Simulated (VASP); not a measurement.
# BaTiO3 (P4mm) in VASP: notebook

BaTiO3 is run at these levels: PBE; tasks: single point, relaxation of shape and atoms at fixed volume.

Program: VASP 6.6.1. These are calculated values, not measurements. Logs are shortened: lines on timing, memory, paths and dates and some standing lists are left out, and cuts for length are marked.

## Step 1: The cell of the first run

It takes space group P4mm (No. 99, tetragonal). Conventional cell: a = 3.968 Å, b = 3.968 Å, c = 4.069 Å, α = 90.00°, β = 90.00°, γ = 90.00°. Ba (site symmetry 4mm) has 12 O at 2.78 to 2.90 Å and 8 Ti at 3.43 to 3.50 Å within 3.7 Å. Within 2.4 Å of Ti (site symmetry 4mm) lie 6 O at 1.84 to 2.23 Å. Within 2.4 Å of O (site symmetry 4mm) lie 2 Ti at 1.84 to 2.23 Å. O (site symmetry 2mm) has 2 Ti at 1.99 Å within 2.6 Å.

## Step 2: Single point, PBE (12.81 Å³/atom)

Contents of INCAR:

```
  ALGO = Normal
  EDIFF = 1E-6
  ENCUT = 520
  GGA = PE
  ISIF = 2
  ISMEAR = 0
  LASPH = T
  LCHARG = F
  LREAL = F
  LWAVE = F
  NBANDS = 28
  NELM = 80
  PREC = Accurate
  SIGMA = 0.05
```

Contents of KPOINTS:

```
k-points
0
Gamma
  6 6 6
```

Contents of POSCAR:

```
BaTiO3
1.0
    3.9682981102      0.0000000000      0.0000000000
    0.0000000000      3.9682981102      0.0000000000
    0.0000000000      0.0000000000      4.0685963522
Ba Ti O
1 1 3
Direct
    0.0000000000      0.0000000000     -0.0023958518
    0.5000000000      0.5000000000      0.4814471887
    0.5000000000      0.5000000000      0.0290095510
    0.5000000000      0.0000000000      0.5174695561
    0.0000000000      0.5000000000      0.5174695561
```

Potentials or basis: VASP PAW PBE potentials, release 64 (Ba_sv, Ti_sv, O).

Launch:

```bash
$ cat potpaw_PBE.64/Ba_sv/POTCAR potpaw_PBE.64/Ti_sv/POTCAR potpaw_PBE.64/O/POTCAR > POTCAR
$ mpirun -np 1 vasp_std > vasp.out
```

OUTCAR:

```text
EDIFF = 1E-6
   ENCUT = 520
   GGA = PE
   ISIF = 2
   ISMEAR = 0
   LASPH = T
   LREAL = F
   NELM = 80
   PREC = Accurate

 ion  position               nearest neighbor table
   1  0.000  0.000  0.998-   4 2.78   5 2.78   5 2.78   4 2.78   3 2.81   3 2.81   3 2.81   3 2.81
                             4 2.90   5 2.90   5 2.90   4 2.90   2 3.43   2 3.43   2 3.43   2 3.43
   2  0.500  0.500  0.481-   3 1.84   4 1.99   5 1.99   4 1.99   5 1.99   3 2.23   1 3.43   1 3.43
                             1 3.43   1 3.43   1 3.50   1 3.50   1 3.50   1 3.50
   3  0.500  0.500  0.029-   2 1.84   2 2.23   1 2.81   1 2.81   1 2.81   1 2.81
   4  0.500  0.000  0.517-   2 1.99   2 1.99   1 2.78   1 2.78   1 2.90   1 2.90
   5  0.000  0.500  0.517-   2 1.99   2 1.99   1 2.78   1 2.78   1 2.90   1 2.90

  LATTYP: Found a simple tetragonal cell.
 ALAT       =     3.9682981102
 C/A-ratio  =     1.0252748758

  Lattice vectors:

 A1 = (   3.9682981102,   0.0000000000,   0.0000000000)
 A2 = (   0.0000000000,   3.9682981102,   0.0000000000)
 A3 = (   0.0000000000,   0.0000000000,   4.0685963522)

Analysis of symmetry for initial positions (statically):
=====================================================================
 Subroutine PRICEL returns:
 Original cell was already a primitive cell.

 Routine SETGRP: Setting up the symmetry group for a
 simple tetragonal supercell.

 Subroutine GETGRP returns: Found  8 space group operations
 (whereof  8 operations were pure point group operations)
 out of a pool of 16 trial point group operations.

The static configuration has the point symmetry C_4v.

Analysis of symmetry for dynamics (positions and initial velocities):
=====================================================================
 Subroutine PRICEL returns:
 Original cell was already a primitive cell.

 Routine SETGRP: Setting up the symmetry group for a
 simple tetragonal supercell.

 Subroutine GETGRP returns: Found  8 space group operations
 (whereof  8 operations were pure point group operations)
 out of a pool of 16 trial point group operations.

The dynamic configuration has the point symmetry C_4v.

 Subroutine INISYM returns: Found  8 space group operations
 (whereof  8 operations are pure point group operations),
 and found     1 'primitive' translations

----------------------------------------------------------------------------------------

                                     Primitive cell

  volume of cell :      64.0698

  direct lattice vectors                    reciprocal lattice vectors
     3.968298110  0.000000000  0.000000000     0.251997197  0.000000000  0.000000000
     0.000000000  3.968298110  0.000000000     0.000000000  0.251997197  0.000000000
     0.000000000  0.000000000  4.068596352     0.000000000  0.000000000  0.245785011

  length of vectors
     3.968298110  3.968298110  4.068596352     0.251997197  0.251997197  0.245785011

  position of ions in fractional coordinates (direct lattice)
     0.000000000  0.000000000  0.997604148
     0.500000000  0.500000000  0.481447189
     0.500000000  0.500000000  0.029009551
     0.500000000  0.000000000  0.517469556
     0.000000000  0.500000000  0.517469556

  ion indices of the primitive-cell ions
   primitive index   ion index
                 1           1
                 2           2
                 3           3
                 4           4
                 5           5

----------------------------------------------------------------------------------------

 KPOINTS: k-points

Automatic generation of k-mesh.
 Grid dimensions read from file:
 generate k-points for:    6    6    6

 Generating k-lattice:

  Cartesian coordinates                     Fractional coordinates (reciprocal lattice)
     0.041999533  0.000000000  0.000000000     0.166666667  0.000000000  0.000000000
     0.000000000  0.041999533  0.000000000     0.000000000  0.166666667  0.000000000
     0.000000000  0.000000000  0.040964169     0.000000000  0.000000000  0.166666667

  Length of vectors
     0.041999533  0.041999533  0.040964169

  Shift w.r.t. Gamma in fractional coordinates (k-lattice)
     0.000000000  0.000000000  0.000000000

 Subroutine IBZKPT returns following result:
 ===========================================

 Found     40 irreducible k-points:

 Following reciprocal coordinates:
            Coordinates               Weight
  0.000000  0.000000  0.000000      1.000000
  0.166667  0.000000  0.000000      4.000000
  0.333333  0.000000  0.000000      4.000000
  0.500000  0.000000  0.000000      2.000000
  0.166667  0.166667  0.000000      4.000000
  0.333333  0.166667  0.000000      8.000000
[... 16 lines left out ...]
  0.333333  0.000000  0.333333      8.000000
  0.500000  0.000000  0.333333      4.000000
 [... further k-points ...]
   k-points           NKPTS =     40   k-points in BZ     NKDIM =     40   number of bands    NBANDS=     28
   number of dos      NEDOS =    301   number of ions     NIONS =      5
   total plane-waves  NPLWV =  27000
   dimension x,y,z NGX =    30 NGY =   30 NGZ =   30
   dimension x,y,z NGXF=    60 NGYF=   60 NGZF=   60
   ions per type =               1   1   3
   NGX,Y,Z   is equivalent  to a cutoff of  12.57, 12.57, 12.26 a.u.
   NGXF,Y,Z  is equivalent  to a cutoff of  25.14, 25.14, 24.52 a.u.
 SYSTEM =  unknown system
   PREC   = accura    normal or accurate (medium, high low for compatibility)
   ISTART =      0    job   : 0-new  1-cont  2-samecut
   ICHARG =      2    charge: 1-file 2-atom 10-const
   ISPIN  =      1    spin polarized calculation?
   LNONCOLLINEAR =      F non collinear calculations
   LSORBIT =      F    spin-orbit coupling
   LASPH  =      T    aspherical Exc in radial PAW
   ENCUT  =  520.0 eV  38.22 Ry    6.18 a.u.   7.38  7.38  7.56*2*pi/ulx,y,z
   NELM   =     80;   NELMIN=  2; NELMDL= -5     # of ELM steps
   EDIFF  = 0.1E-05   stopping-criterion for ELM
   LREAL  =      F    real-space projection
   EDIFFG = 0.1E-04   stopping-criterion for IOM
   NSW    =      0    number of steps for IOM
   IBRION =     -1    ionic relax: 0-MD 1-quasi-New 2-CG
   NFREE  =      0    steps in history (QN), initial steepest desc. (CG)
   ISIF   =      2    stress and relaxation
   ISYM   =      2    0-nonsym 1-usesym 2-fastsym
   POTIM  = 0.5000    time-step for ionic-motion
   TEBEG  =    0.0;   TEEND  =   0.0 temperature during run
   PSTRESS=    0.0 pullay stress
   NELECT =      40.0000    total number of electrons
   NUPDOWN=      -1.0000    fix difference up-down
   EMIN   =  10.00;   EMAX   =-10.00  energy-range for DOS
   EFERMI =   0.00;   METHOD = LEGACY
   ISMEAR =     0;   SIGMA  =   0.05  broadening in eV -4-tet -1-fermi 0-gaus
   EFERMI_NEDOS =   21; number of points for ismear=-14 and -15
   IALGO  =     38    algorithm
   IMIX   =      4    mixing-type and parameters
     AMIX     =   0.40;   BMIX     =  1.00
     AMIX_MAG =   1.60;   BMIX_MAG =  1.00
  volume/ion in A,a.u.               =      12.81        86.47
  Fermi-wavevector in a.u.,A,eV,Ry     =   1.399191  2.644088 26.636620  1.957736
  Thomas-Fermi vector in A             =   2.522275
   LORBIT       =      0    0 simple, 1 ext, 2 COOP (PROOUT), +10 PAW based schemes
   GGA     = PE    functional components
   LHFCALC =     F    Hartree Fock is set to
   AEXX    =    0.0000 exact exchange contribution
   IVDW    =     0    specifies the selected vdW correction
   LEPSILON=     F    determine dielectric tensor
   LRPA    =     F    only Hartree local field effects (RPA)
 non-spin polarized calculation
 Gauss-broadening in eV      SIGMA  =   0.05
  energy-cutoff  :      520.00
  volume of cell :       64.07
 maximum number of plane-waves:      1759
 NGX is ok and might be reduce to    30

 number of electron      39.9999985 magnetization

 Free energy of the ion-electron system (eV)
  ---------------------------------------------------
  ext. energy  EPLUGINS =         0.00000000
  ---------------------------------------------------
  free energy    TOTEN  =       -39.98333349 eV

  energy without entropy =      -39.98333349  energy(sigma->0) =      -39.98333349

 E-fermi :   4.1934     XC(G=0): -11.2514

 val. band max:        3.9527749849   @ k =   0.5000   0.5000   0.5000
 cond. band min:       5.7641001991   @ k =   0.0000   0.0000   0.0000
 fundamental gap:      1.8113252142
 Fermi energy:         4.1933701410

 k-point     1 :       0.0000    0.0000    0.0000
  band No.  band energies     occupation
      1     -52.5974      2.00000
      2     -28.8897      2.00000
      3     -28.8129      2.00000
      4     -28.8129      2.00000
      5     -21.0029      2.00000
      6     -13.0533      2.00000
[... 20 lines left out ...]
     27       9.0285      0.00000
     28      11.1839      0.00000

 k-point     2 :       0.1667    0.0000    0.0000
  band No.  band energies     occupation
      1     -52.5971      2.00000
      2     -28.8891      2.00000
      3     -28.8276      2.00000
      4     -28.8123      2.00000
      5     -20.9717      2.00000
      6     -13.0770      2.00000
[... 20 lines left out ...]
     27       9.5489      0.00000
     28      11.8424      0.00000

 k-point     3 :       0.3333    0.0000    0.0000
  band No.  band energies     occupation
      1     -52.5965      2.00000
      2     -28.8880      2.00000
      3     -28.8568      2.00000
      4     -28.8112      2.00000
      5     -20.9080      2.00000
      6     -13.2086      2.00000
[... 20 lines left out ...]
     27      10.7199      0.00000
     28      12.1150      0.00000

 k-point     4 :       0.5000    0.0000    0.0000
  band No.  band energies     occupation
      1     -52.5962      2.00000
      2     -28.8873      2.00000
      3     -28.8713      2.00000
      4     -28.8107      2.00000
      5     -20.8754      2.00000
      6     -13.2957      2.00000
[... 578 lines left out ...]
     27      11.1470      0.00000
     28      12.5486      0.00000

 k-point    23 :       0.3333    0.0000    0.3333
  band No.  band energies     occupation
      1     -52.5959      2.00000
      2     -28.9203      2.00000
      3     -28.8548      2.00000
      4     -28.8100      2.00000
      5     -20.8519      2.00000
      6     -12.9243      2.00000
[... 20 lines left out ...]
     27      12.1885      0.00000
     28      12.5449      0.00000

 k-point    24 :       0.5000    0.0000    0.3333
  band No.  band energies     occupation
      1     -52.5957      2.00000
      2     -28.9194      2.00000
      3     -28.8690      2.00000
      4     -28.8095      2.00000
      5     -20.8274      2.00000
      6     -12.8898      2.00000
[... 20 lines left out ...]
     27      11.9920      0.00000
     28      13.2774      0.00000

 [... further k-points ...]

------------------------ aborting loop because EDIFF is reached ----------------------------------------

  FORCE on cell =-STRESS in cart. coord.  units (eV):
  Direction    XX          YY          ZZ          XY          YZ          ZX
  --------------------------------------------------------------------------------------
  -------------------------------------------------------------------------------------
  Total        2.4924492      2.4924492      2.4694060      0.0000000     -0.0000000      0.0000000
  in kB       62.3280754     62.3280754     61.7518389      0.0000000     -0.0000000      0.0000000
  external PRESSURE =      62.1359966 kB  Pullay stress =       0.0000000 kB

 VOLUME and BASIS-vectors are now :
 -----------------------------------------------------------------------------
  energy-cutoff  :      520.00
  volume of cell :       64.07
      direct lattice vectors                 reciprocal lattice vectors
     3.968298110  0.000000000  0.000000000     0.251997197  0.000000000  0.000000000
     0.000000000  3.968298110  0.000000000     0.000000000  0.251997197  0.000000000
     0.000000000  0.000000000  4.068596352     0.000000000  0.000000000  0.245785011

 POSITION                                       TOTAL-FORCE (eV/Angst)
 -----------------------------------------------------------------------------------
      0.00000      0.00000      4.05885        -0.000000      0.000000      0.035173
      1.98415      1.98415      1.95881        -0.000000      0.000000      0.055067
      1.98415      1.98415      0.11803        -0.000000     -0.000000     -0.057261
      1.98415      0.00000      2.10537        -0.000000     -0.000000     -0.016489
      0.00000      1.98415      2.10537         0.000000      0.000000     -0.016489
 -----------------------------------------------------------------------------------
    total drift:                                0.000000      0.000000      0.000217

  FREE ENERGIE OF THE ION-ELECTRON SYSTEM (eV)
  ---------------------------------------------------
  free  energy   TOTEN  =       -39.9833334908 eV

  energy  without entropy=      -39.9833334908  energy(sigma->0) =      -39.98333349
```

Wall time 91 s (1 thread of Intel Xeon Platinum 8259CL at 2.50GHz (Skylake/Cascade Lake), shared host); peak memory 0.22 GiB.

Results:

```yaml
Free_energy: -39.9833 eV
Pressure: 6.2 GPa
Largest_force: 0.057 eV/Å
Band_gap_on_the_k_mesh: 1.81 eV (least direct gap 2.24 eV)
```

Forces in eV/Å, atoms in the order of the input:
```
Ba   0.000  0.000  0.035
Ti   0.000  0.000  0.055
O    0.000  0.000 -0.057
O    0.000  0.000 -0.016
O    0.000  0.000 -0.016
```

Caveat: the cell stands under pressure; spin-orbit coupling is left out, which moves the levels of the heavy elements. A k mesh can miss the band edges.

## Step 3: Single point, PBE (13.08 Å³/atom)

This run uses another cell than the first one, of 13.08 Å³/atom.

Contents of INCAR:

```
PREC = Accurate
ENCUT = 520
EDIFF = 1E-6
ISMEAR = 0
SIGMA = 0.05
LREAL = F
LASPH = T
NELM = 80
ALGO = Normal
ISIF = 2
LWAVE = F
LCHARG = F
GGA = PE
NBANDS = 28
```

Contents of KPOINTS:

```
Automatic mesh
0
Gamma
  6 6 6
```

Contents of POSCAR:

```
BaTiO3
1.0
    3.9776907039      0.0000000000      0.0000000000
    0.0000000000      3.9776907039      0.0000000000
    0.0000000000      0.0000000000      4.1337671307
Ba Ti O
1 1 3
Direct
    0.0000000000      0.0000000000     -0.0062150910
    0.5000000000      0.5000000000      0.4763766399
    0.5000000000      0.5000000000      0.0349588170
    0.5000000000      0.0000000000      0.5189398171
    0.0000000000      0.5000000000      0.5189398171
```

Potentials or basis: VASP PAW PBE potentials, release 64 (Ba_sv, Ti_sv, O).

Launch:

```bash
$ cat potpaw_PBE.64/Ba_sv/POTCAR potpaw_PBE.64/Ti_sv/POTCAR potpaw_PBE.64/O/POTCAR > POTCAR
$ mpirun -np 1 vasp_std > vasp.out
```

Run time: 97 s. Hardware: 1 thread of Intel Xeon Platinum 8259CL at 2.50GHz (Skylake/Cascade Lake), shared host; peak memory 0.22 GiB.

Results (log left out):

```yaml
Free_energy: -40.0217 eV
Pressure: 3.7 GPa
Largest_force: 0.073 eV/Å
Band_gap_on_the_k_mesh: 1.80 eV (least direct gap 2.31 eV)
```

Forces on the atoms (eV/Å):
```
Ba   0.000  0.000  0.040
Ti   0.000  0.000  0.073
O    0.000  0.000 -0.071
O    0.000  0.000 -0.021
O    0.000  0.000 -0.021
```

Stress tensor (GPa, compression positive):
```
3.71 0.00 0.00
0.00 3.71 0.00
0.00 0.00 3.63
```

Levels at points of the mesh, in eV from the valence-band top:
```
           k point  band 16  band 17  band 18  band 19  band 20  band 21  band 22  band 23  band 24  band 25
(0.00, 0.00, 0.00)    -1.60    -1.29    -0.75    -0.51    -0.51     1.80     2.33     2.33     4.05     4.22
(0.50, 0.00, 0.00)    -2.00    -1.95    -1.72    -1.42    -1.20     2.43     3.48     3.57     4.11     5.66
(0.50, 0.50, 0.00)    -2.94    -1.96    -1.12    -1.12    -0.07     3.60     3.60     3.95     4.32     7.56
(0.00, 0.00, 0.50)    -2.11    -2.05    -2.01    -0.73    -0.73     1.93     3.49     3.49     4.05     5.95
(0.50, 0.00, 0.50)    -2.67    -1.82    -1.10    -1.04    -0.43     3.50     3.52     3.81     4.85     7.28
(0.50, 0.50, 0.50)    -2.58    -2.58    -0.35    -0.35     0.00     4.05     4.05     4.14     6.16     6.48
```

Caveat: the cell stands under pressure; spin-orbit coupling is left out, which moves the levels of the heavy elements.

## Step 4: Single point, PBE (13.61 Å³/atom)

This run uses another cell than the first one, of 13.61 Å³/atom.

Contents of INCAR:

```
SYSTEM = BaTiO3
  PREC = Accurate
  ENCUT = 520
  EDIFF = 1E-6
  ISMEAR = 0
  SIGMA = 0.05
  LREAL = .False.
  LASPH = .True.
  NELM = 80
  ALGO = Normal
  ISIF = 2
  LWAVE = .False.
  LCHARG = .False.
  GGA = PE
  NBANDS = 28
```

Contents of KPOINTS:

```
Automatic mesh
0
Gamma
  6 6 6
  0 0 0
```

Contents of POSCAR:

```
BaTiO3
1.0
    3.9860003698      0.0000000000      0.0000000000
    0.0000000000      3.9860003698      0.0000000000
    0.0000000000      0.0000000000      4.2845720971
Ba Ti O
1 1 3
Direct
    0.0000000000      0.0000000000     -0.0166816659
    0.5000000000      0.5000000000      0.4677223810
    0.5000000000      0.5000000000      0.0474707051
    0.5000000000      0.0000000000      0.5222442899
    0.0000000000      0.5000000000      0.5222442899
```

Launch:

```bash
$ cat potpaw_PBE.64/Ba_sv/POTCAR potpaw_PBE.64/Ti_sv/POTCAR potpaw_PBE.64/O/POTCAR > POTCAR
$ mpirun -np 1 vasp_std > vasp.out
```

Run time: 100 s. Hardware: 1 thread of Intel Xeon Platinum 8259CL at 2.50GHz (Skylake/Cascade Lake), shared host; peak memory 0.22 GiB.

It converged, with:

```
Free energy            : -40.0427 eV
Pressure               : 0.0 GPa
Largest force          : 0.091 eV/Å
Band gap on the k mesh : 1.78 eV (least direct gap 2.40 eV)
```

Forces on the atoms (eV/Å):
```
Ba   0.000  0.000  0.058
Ti   0.000  0.000  0.091
O    0.000  0.000 -0.087
O    0.000  0.000 -0.031
O    0.000  0.000 -0.031
```

Stress tensor (GPa, compression positive):
```
-0.02  0.00  0.00
 0.00 -0.02  0.00
 0.00  0.00  0.07
```

Levels at points of the mesh, in eV from the valence-band top:
| k point | band 17 | band 18 | band 19 | band 20 | band 21 | band 22 | band 23 | band 24 |
| --- | --- | --- | --- | --- | --- | --- | --- | --- |
| (0.00, 0.00, 0.00) | -1.40 | -1.16 | -0.62 | -0.62 | 1.78 | 2.56 | 2.56 | 3.96 |
| (0.50, 0.00, 0.00) | -1.99 | -1.78 | -1.72 | -1.52 | 2.60 | 3.36 | 3.48 | 4.04 |
| (0.50, 0.50, 0.00) | -2.15 | -1.20 | -1.20 | -0.05 | 3.53 | 3.53 | 3.84 | 3.86 |
| (0.00, 0.00, 0.50) | -2.11 | -2.00 | -0.74 | -0.74 | 1.89 | 3.39 | 3.39 | 3.98 |
| (0.50, 0.00, 0.50) | -1.91 | -1.28 | -1.16 | -0.64 | 3.40 | 3.42 | 3.60 | 4.72 |
| (0.50, 0.50, 0.50) | -2.70 | -0.60 | -0.60 | 0.00 | 3.84 | 3.84 | 3.99 | 5.69 |

Caveat: spin-orbit coupling is left out, which moves the levels of the heavy elements.

(Part 1 of 2 ends here.)
